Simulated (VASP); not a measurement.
# CaAl15O24 (a cell with a defect) in VASP: relaxation of the atoms with PBE

Aim: the relaxation of the atoms of CaAl15O24 (a cell with a defect) with PBE.

Program: VASP 6.6.1. These are calculated values, not measurements. Logs are shortened: lines on timing, memory, paths and dates and some standing lists are left out, and cuts for length are marked.

**1. The cell of the first run**

The cell holds a defect, 40 atoms: a = 5.181 Å, b = 10.361 Å, c = 10.361 Å, α = 55.29°, β = 55.29°, γ = 55.29°.

**2. Relaxation of the atoms, PBE**

INCAR

```
SYSTEM = CaAl15O24
  PREC = Accurate
  ENCUT = 520
  EDIFF = 1E-7
  ISMEAR = 0
  SIGMA = 0.01
  LREAL = Auto
  LASPH = .True.
  NELM = 120
  ALGO = Normal
  ISIF = 2
  LWAVE = .False.
  LCHARG = .False.
  GGA = PE
  IBRION = 2
  NSW = 100
  EDIFFG = -0.03
  NELECT = 200.0
  GGA_COMPAT = .False.
  NELMIN = 4
```

KPOINTS

```
Automatic mesh
0
Gamma
  1 1 1
  0.25 0.25 0.25
```

POSCAR

```
CaAl15O24
1.0
    2.4039417600      1.3879164200      4.3742070900
   -4.8078835200      2.7758328500      8.7484141900
    0.0000000000     -5.5516656900      8.7484141900
Al Ca O
15 1 24
Direct
    0.6478877100      0.3239438500      0.3239438500
    0.1478877100      0.0739438500      0.0739438500
    0.3521122900      0.1760561500      0.1760561500
    0.6478877100      0.3239438500      0.8239438500
    0.8521122900      0.4260561500      0.9260561500
    0.1478877100      0.0739438500      0.5739438500
    0.3521122900      0.1760561500      0.6760561500
    0.6478877100      0.8239438500      0.3239438500
    0.8521122900      0.9260561500      0.4260561500
    0.1478877100      0.5739438500      0.0739438500
    0.3521122900      0.6760561500      0.1760561500
    0.6478877100      0.8239438500      0.8239438500
    0.8521122900      0.9260561500      0.9260561500
    0.1478877100      0.5739438500      0.5739438500
    0.3521122900      0.6760561500      0.6760561500
    0.8521122900      0.4260561500      0.4260561500
    0.4438508600      0.0280745700      0.3750000000
    0.9438508600      0.1250000000      0.2780745700
    0.0561491400      0.3750000000      0.2219254300
    0.7500000000      0.2219254300      0.0280745700
    0.2500000000      0.2780745700      0.4719254300
    0.5561491400      0.4719254300      0.1250000000
    0.4438508600      0.0280745700      0.8750000000
    0.9438508600      0.1250000000      0.7780745700
    0.0561491400      0.3750000000      0.7219254300
    0.7500000000      0.2219254300      0.5280745700
    0.2500000000      0.2780745700      0.9719254300
    0.5561491400      0.4719254300      0.6250000000
    0.4438508600      0.5280745700      0.3750000000
    0.9438508600      0.6250000000      0.2780745700
    0.0561491400      0.8750000000      0.2219254300
    0.7500000000      0.7219254300      0.0280745700
    0.2500000000      0.7780745700      0.4719254300
    0.5561491400      0.9719254300      0.1250000000
    0.4438508600      0.5280745700      0.8750000000
    0.9438508600      0.6250000000      0.7780745700
    0.0561491400      0.8750000000      0.7219254300
    0.7500000000      0.7219254300      0.5280745700
    0.2500000000      0.7780745700      0.9719254300
    0.5561491400      0.9719254300      0.6250000000
```

Potentials or basis: VASP PAW PBE potentials, release 64 (Al, Ca_sv, O).

Started as:

```console
$ cat potpaw_PBE.64/Al/POTCAR potpaw_PBE.64/Ca_sv/POTCAR potpaw_PBE.64/O/POTCAR > POTCAR
$ mpirun -np 1 vasp_std > vasp.out
```

OUTCAR:

```text
SYSTEM = CaAl15O24
   PREC = Accurate
   ENCUT = 520
   EDIFF = 1E-7
   ISMEAR = 0
   LREAL = Auto
   LASPH = .True.
   NELM = 120
   ISIF = 2
   GGA = PE
   IBRION = 2
   NSW = 100
   EDIFFG = -0.03
   NELECT = 200.0
   NELMIN = 4

 ion  position               nearest neighbor table
   1  0.648  0.324  0.324-  18 1.87  22 1.87  21 1.87  19 1.99  26 1.99  29 1.99  16 2.68   3 2.82
                             7 2.82  11 2.82   5 3.25   9 3.25  16 3.25
   2  0.148  0.074  0.074-  23 1.87  31 1.87  20 1.87  34 1.99  27 1.99  18 1.99   3 2.68  13 2.82
                             9 2.82   5 2.82   7 3.25  11 3.25   3 3.25
   3  0.352  0.176  0.176-  19 1.87  17 1.87  20 1.87  18 1.99  27 1.99  34 1.99   2 2.68   1 2.82
                             4 2.82   8 2.82   6 3.25  10 3.25   2 3.25
   4  0.648  0.324  0.824-  24 1.87  28 1.87  27 1.87  25 1.99  20 1.99  35 1.99   5 2.68   7 2.82
                             3 2.82  15 2.82  16 3.25  13 3.25   5 3.25
   5  0.852  0.426  0.926-  22 1.87  36 1.87  27 1.87  35 1.99  20 1.99  25 1.99   4 2.68  10 2.82
                            14 2.82   2 2.82   1 3.25  12 3.25   4 3.25
   6  0.148  0.074  0.574-  17 1.87  37 1.87  26 1.87  40 1.99  21 1.99  24 1.99   7 2.68   9 2.82
                            13 2.82  16 2.82   3 3.25  15 3.25   7 3.25
   7  0.352  0.176  0.676-  25 1.87  23 1.87  26 1.87  24 1.99  21 1.99  40 1.99   6 2.68   4 2.82
                             1 2.82  12 2.82   2 3.25  14 3.25   6 3.25
   8  0.648  0.824  0.324-  30 1.87  34 1.87  33 1.87  31 1.99  38 1.99  17 1.99   9 2.68  11 2.82
                            15 2.82   3 2.82  13 3.25  16 3.25   9 3.25
   9  0.852  0.926  0.426-  40 1.87  18 1.87  33 1.87  17 1.99  38 1.99  31 1.99   8 2.68   6 2.82
[... 37 lines left out ...]
  39  0.250  0.778  0.972-  12 1.87  13 1.87  10 1.99  11 1.99
  40  0.556  0.972  0.625-   9 1.87  12 1.87   6 1.99   7 1.99

  LATTYP: Found a base centered monoclinic cell.
 ALAT       =    14.1357249055
 B/A-ratio  =     0.6802457681
 C/A-ratio  =     0.3664920511
 COS(beta)  =    -0.1016821385

  Lattice vectors:

 A1 = (   7.2118252800,  -1.3879164300,  -4.3742071000)
 A2 = (   2.4039417600,   6.9395821100,  -4.3742071000)
 A3 = (   2.4039417600,   1.3879164200,   4.3742070900)

Analysis of symmetry for initial positions (statically):
=====================================================================
 Subroutine PRICEL returns:
 Original cell was already a primitive cell.

 Routine SETGRP: Setting up the symmetry group for a
 base centered monoclinic supercell.

 Subroutine GETGRP returns: Found  1 space group operations
 (whereof  1 operations were pure point group operations)
 out of a pool of  4 trial point group operations.

The static configuration has the point symmetry C_1 .

Analysis of symmetry for dynamics (positions and initial velocities):
=====================================================================
 Subroutine PRICEL returns:
 Original cell was already a primitive cell.

 Routine SETGRP: Setting up the symmetry group for a
 base centered monoclinic supercell.

 Subroutine GETGRP returns: Found  1 space group operations
 (whereof  1 operations were pure point group operations)
 out of a pool of  4 trial point group operations.

The dynamic configuration has the point symmetry C_1 .

 Subroutine INISYM returns: Found  1 space group operations
 (whereof  1 operations are pure point group operations),
 and found     1 'primitive' translations

----------------------------------------------------------------------------------------

                                     Primitive cell

  volume of cell :     350.2659

  direct lattice vectors                    reciprocal lattice vectors
     2.403941760  1.387916420  4.374207090     0.207991728  0.120084080  0.076204287
    -4.807883520  2.775832850  8.748414190    -0.103995864  0.060042040  0.038102144
     0.000000000 -5.551665690  8.748414190    -0.000000000 -0.120084080  0.038102144

  length of vectors
     5.180630815 10.361261641 10.361261640     0.251967932  0.125983966  0.125983966

  position of ions in fractional coordinates (direct lattice)
     0.647887710  0.323943850  0.323943850
     0.147887710  0.073943850  0.073943850
     0.352112290  0.176056150  0.176056150
     0.647887710  0.323943850  0.823943850
     0.852112290  0.426056150  0.926056150
     0.147887710  0.073943850  0.573943850
[... 32 lines left out ...]
     0.250000000  0.778074570  0.971925430
     0.556149140  0.971925430  0.625000000

  ion indices of the primitive-cell ions
   primitive index   ion index
                 1           1
                 2           2
                 3           3
                 4           4
                 5           5
                 6           6
[... 32 lines left out ...]
                39          39
                40          40

----------------------------------------------------------------------------------------

 KPOINTS: Automatic mesh

Automatic generation of k-mesh.
 Grid dimensions read from file:
 generate k-points for:    1    1    1

 Generating k-lattice:

  Cartesian coordinates                     Fractional coordinates (reciprocal lattice)
     0.207991728  0.120084080  0.076204287     1.000000000  0.000000000  0.000000000
    -0.103995864  0.060042040  0.038102144    -0.000000000  1.000000000  0.000000000
    -0.000000000 -0.120084080  0.038102144     0.000000000  0.000000000  1.000000000

  Length of vectors
     0.251967932  0.125983966  0.125983966

  Shift w.r.t. Gamma in fractional coordinates (k-lattice)
     0.250000000  0.250000000  0.250000000

 Subroutine IBZKPT returns following result:
 ===========================================

 Found      1 irreducible k-points:

 Following reciprocal coordinates:
            Coordinates               Weight
  0.250000  0.250000  0.250000      2.000000
   k-points           NKPTS =      1   k-points in BZ     NKDIM =      1   number of bands    NBANDS=    121
   number of dos      NEDOS =    301   number of ions     NIONS =     40
   total plane-waves  NPLWV = 256000
   dimension x,y,z NGX =    40 NGY =   80 NGZ =   80
   dimension x,y,z NGXF=    80 NGYF=  160 NGZF=  160
   ions per type =              15   1  24
   NGX,Y,Z   is equivalent  to a cutoff of  12.84, 12.84, 12.84 a.u.
   NGXF,Y,Z  is equivalent  to a cutoff of  25.67, 25.67, 25.67 a.u.
 SYSTEM =  CaAl15O24
   PREC   = accura    normal or accurate (medium, high low for compatibility)
   ISTART =      0    job   : 0-new  1-cont  2-samecut
   ICHARG =      2    charge: 1-file 2-atom 10-const
   ISPIN  =      1    spin polarized calculation?
   LNONCOLLINEAR =      F non collinear calculations
   LSORBIT =      F    spin-orbit coupling
   LASPH  =      T    aspherical Exc in radial PAW
   ENCUT  =  520.0 eV  38.22 Ry    6.18 a.u.   9.63 19.27 19.27*2*pi/ulx,y,z
   NELM   =    120;   NELMIN=  4; NELMDL= -5     # of ELM steps
   EDIFF  = 0.1E-06   stopping-criterion for ELM
   LREAL  =      T    real-space projection
   EDIFFG = -.3E-01   stopping-criterion for IOM
   NSW    =    100    number of steps for IOM
   IBRION =      2    ionic relax: 0-MD 1-quasi-New 2-CG
   NFREE  =      1    steps in history (QN), initial steepest desc. (CG)
   ISIF   =      2    stress and relaxation
   ISYM   =      2    0-nonsym 1-usesym 2-fastsym
   POTIM  = 0.5000    time-step for ionic-motion
   TEBEG  =    0.0;   TEEND  =   0.0 temperature during run
   PSTRESS=    0.0 pullay stress
   NELECT =     200.0000    total number of electrons
   NUPDOWN=      -1.0000    fix difference up-down
   EMIN   =  10.00;   EMAX   =-10.00  energy-range for DOS
   EFERMI =   0.00;   METHOD = LEGACY
   ISMEAR =     0;   SIGMA  =   0.01  broadening in eV -4-tet -1-fermi 0-gaus
   EFERMI_NEDOS =   21; number of points for ismear=-14 and -15
   IALGO  =     38    algorithm
   IMIX   =      4    mixing-type and parameters
     AMIX     =   0.40;   BMIX     =  1.00
     AMIX_MAG =   1.60;   BMIX_MAG =  1.00
  volume/ion in A,a.u.               =       8.76        59.09
  Fermi-wavevector in a.u.,A,eV,Ry     =   1.358164  2.566558 25.097435  1.844609
  Thomas-Fermi vector in A             =   2.485021
   LORBIT       =      0    0 simple, 1 ext, 2 COOP (PROOUT), +10 PAW based schemes
   GGA     = PE    functional components
   LHFCALC =     F    Hartree Fock is set to
   AEXX    =    0.0000 exact exchange contribution
   IVDW    =     0    specifies the selected vdW correction
   LEPSILON=     F    determine dielectric tensor
   LRPA    =     F    only Hartree local field effects (RPA)
 conjugate gradient relaxation of ions
 non-spin polarized calculation
 Gauss-broadening in eV      SIGMA  =   0.01
  energy-cutoff  :      520.00
  volume of cell :      350.27
 maximum number of plane-waves:      9444
 NGX is ok and might be reduce to    40

--------------------------------------- Ionic step        1  -------------------------------------------

 number of electron     200.0000033 magnetization

 Free energy of the ion-electron system (eV)
  ---------------------------------------------------
  ext. energy  EPLUGINS =         0.00000000
  ---------------------------------------------------
  free energy    TOTEN  =      -282.37613322 eV

  energy without entropy =     -282.37613322  energy(sigma->0) =     -282.37613322

------------------------ aborting loop because EDIFF is reached ----------------------------------------

  FORCE on cell =-STRESS in cart. coord.  units (eV):
  Direction    XX          YY          ZZ          XY          YZ          ZX
  --------------------------------------------------------------------------------------
  -------------------------------------------------------------------------------------
  Total       36.1700856     36.1305375     34.4953164     -0.1911381      0.1420311      0.1680600
  in kB      165.4482891    165.2673890    157.7876022     -0.8742990      0.6496749      0.7687359
  external PRESSURE =     162.8344268 kB  Pullay stress =       0.0000000 kB
[... 203 lines left out ...]
  FREE ENERGIE OF THE ION-ELECTRON SYSTEM (eV)
  ---------------------------------------------------
  free  energy   TOTEN  =      -285.8572719138 eV

  energy  without entropy=     -285.8572719138  energy(sigma->0) =     -285.85727191

[... ionic steps 4 to 17 ...]

--------------------------------------- Ionic step       18  -------------------------------------------

 number of electron     200.0000004 magnetization

------------------------ aborting loop because EDIFF is reached ----------------------------------------
[... 143 lines left out ...]
--------------------------------------- Ionic step       20  -------------------------------------------

 number of electron     200.0000004 magnetization

 Free energy of the ion-electron system (eV)
  ---------------------------------------------------
  ext. energy  EPLUGINS =         0.00000000
  ---------------------------------------------------
  free energy    TOTEN  =      -286.85753739 eV

  energy without entropy =     -286.85753739  energy(sigma->0) =     -286.85753739

 E-fermi :   6.1740     XC(G=0): -11.6249

 val. band max:        6.0552033871   @ k =   0.2500   0.2500   0.2500
 cond. band min:      12.5581540601   @ k =   0.2500   0.2500   0.2500
 fundamental gap:      6.5029506729
 Fermi energy:         6.1740147844

 k-point     1 :       0.2500    0.2500    0.2500
  band No.  band energies     occupation
      1     -30.2212      2.00000
      2     -13.1824      2.00000
      3     -12.8077      2.00000
      4     -12.7416      2.00000
      5     -12.3439      2.00000
      6     -12.2153      2.00000
[... 104 lines left out ...]
    111      15.4571      0.00000
    112      15.5205      0.00000
 [bands above 112 left out]

------------------------ aborting loop because EDIFF is reached ----------------------------------------

  FORCE on cell =-STRESS in cart. coord.  units (eV):
  Direction    XX          YY          ZZ          XY          YZ          ZX
  --------------------------------------------------------------------------------------
  -------------------------------------------------------------------------------------
  Total       31.6584279     31.6936423     23.7899532     -0.6171608     -0.5285332     -0.4265911
  in kB      144.8111788    144.9722555    108.8194012     -2.8230013     -2.4176032     -1.9513024
  external PRESSURE =     132.8676118 kB  Pullay stress =       0.0000000 kB
[... 55 lines left out ...]
  FREE ENERGIE OF THE ION-ELECTRON SYSTEM (eV)
  ---------------------------------------------------
  free  energy   TOTEN  =      -286.8575373887 eV

  energy  without entropy=     -286.8575373887  energy(sigma->0) =     -286.85753739

 reached required accuracy - stopping structural energy minimisation
```

Wall time 66 min (1 thread of AMD EPYC 7R13, shared host); peak memory 0.64 GiB.

Results:

```
Free energy                  : -286.8575 eV
Energy gained by relaxing    : 112.0 meV/atom
Ionic steps                  : 20
Largest force after relaxing : 0.019 eV/Å
```

Forces in eV/Å, atoms in the order of the input:
```
Al  -0.003  0.002  0.004
Al   0.000  0.001 -0.017
Al  -0.004 -0.011  0.014
Al  -0.006  0.000 -0.003
Al   0.002  0.014 -0.008
Al  -0.002 -0.003  0.006
Al  -0.007  0.011  0.001
Al   0.008 -0.013  0.008
Al  -0.005 -0.015 -0.001
Al   0.007  0.000  0.002
Al   0.008 -0.004 -0.003
Al  -0.005  0.017  0.000
Al   0.006  0.006  0.005
Al  -0.010  0.009 -0.005
Al  -0.003  0.001 -0.004
Ca   0.007 -0.004  0.008
O    0.006 -0.002  0.004
O   -0.006  0.008  0.011
O    0.005 -0.006  0.005
O    0.003 -0.005  0.004
O   -0.013  0.007  0.005
O    0.013  0.003  0.006
O   -0.006 -0.015  0.002
O    0.002 -0.007 -0.005
O   -0.006  0.007  0.003
O    0.003 -0.001  0.007
O    0.014 -0.003 -0.004
O    0.002 -0.011  0.003
O   -0.010  0.003  0.004
O   -0.002  0.010  0.009
O    0.003  0.008  0.002
O    0.016  0.005  0.002
O    0.001  0.009 -0.001
O   -0.009 -0.003 -0.007
O    0.009  0.000 -0.009
O   -0.002  0.000 -0.009
O   -0.015 -0.005 -0.012
O    0.007  0.000 -0.016
O   -0.008 -0.010 -0.003
O    0.002 -0.005 -0.006
```

Step by step:
```tsv
step	energy change (eV)	largest force (eV/Å)	pressure (GPa)
1	0.0000	8.1029	16.28
2	-0.4831	6.2776	17.71
3	-3.4811	1.9251	14.54
4	-4.1342	1.0066	13.78
5	-4.1353	1.0171	13.76
6	-4.3356	0.4748	13.63
7	-4.3357	0.4656	13.63
8	-4.4050	0.2970	13.46
9	-4.4101	0.2973	13.42
10	-4.4486	0.1637	13.36
11	-4.4520	0.2335	13.34
12	-4.4710	0.1325	13.29
13	-4.4710	0.1314	13.29
14	-4.4773	0.0737	13.29
15	-4.4773	0.0892	13.29
16	-4.4800	0.0580	13.29
17	-4.4800	0.0586	13.29
18	-4.4810	0.0335	13.29
19	-4.4810	0.0311	13.29
20	-4.4814	0.0194	13.29
```

Final structure:
```xyz
40
Lattice="2.4039 1.3879 4.3742 -4.8079 2.7758 8.7484 0.0000 -5.5517 8.7484" Properties=species:S:1:pos:R:3 pbc="T T T"
Al    0.0491    0.0026    8.5979
Al   -0.0098    0.0189    1.9619
Al   -0.0162    0.0121    4.6145
Al    0.0003   -2.8209   12.8853
Al   -0.0364   -2.8024   15.5668
Al    0.0549   -2.7714    6.3243
Al    0.0673   -2.7566    8.9966
Al   -2.4595    1.4248   12.8883
Al   -2.3904    1.4050   15.5661
Al   -2.4403    1.3955    6.3087
Al   -2.4488    1.3993    8.9774
Al   -2.3990   -1.3958   17.2422
Al   -2.4042   -1.3747   19.9306
Al   -2.4088   -1.4196   10.6662
Al   -2.4096   -1.4342   13.3597
Ca    0.0209    0.0118   11.4744
O     0.9551   -1.3722    5.4489
O     1.7018    0.1317    7.6670
O    -1.6730   -0.0213    5.3796
O     0.7280    1.5001    5.4682
O    -0.3989   -1.5187    7.6981
O    -0.9561    1.3509    7.6458
O     0.9323   -4.1563    9.8477
O     1.6749   -2.6593   12.0327
O    -1.6789   -2.8941    9.7757
O     0.8607   -1.3203    9.8147
O    -0.7480   -4.2848   11.9953
O    -1.0951   -1.6441   12.0598
O    -1.5673   -0.0712    9.6961
O    -0.9272    1.7786   12.0359
O    -4.0860    1.3062    9.8960
O    -1.6966    2.8991    9.8201
O    -3.1215   -0.1150   12.0093
O    -3.3665    2.8286   12.0481
O    -1.4868   -2.7991   14.2491
O    -0.7959   -1.3249   16.3769
O    -4.0558   -1.5101   14.2041
O    -1.6553    0.1082   14.1543
O    -3.1581   -2.8118   16.3911
O    -3.2343   -0.0531   16.3453
```

Caveat: the k points lie up to 1.22 Å⁻¹ apart, too coarse for converged energies, forces and pressures; the cell carries a net charge on a neutralising background, which shifts energy and pressure; the cell is charged against a uniform background, so pressure and absolute levels hang on convention.
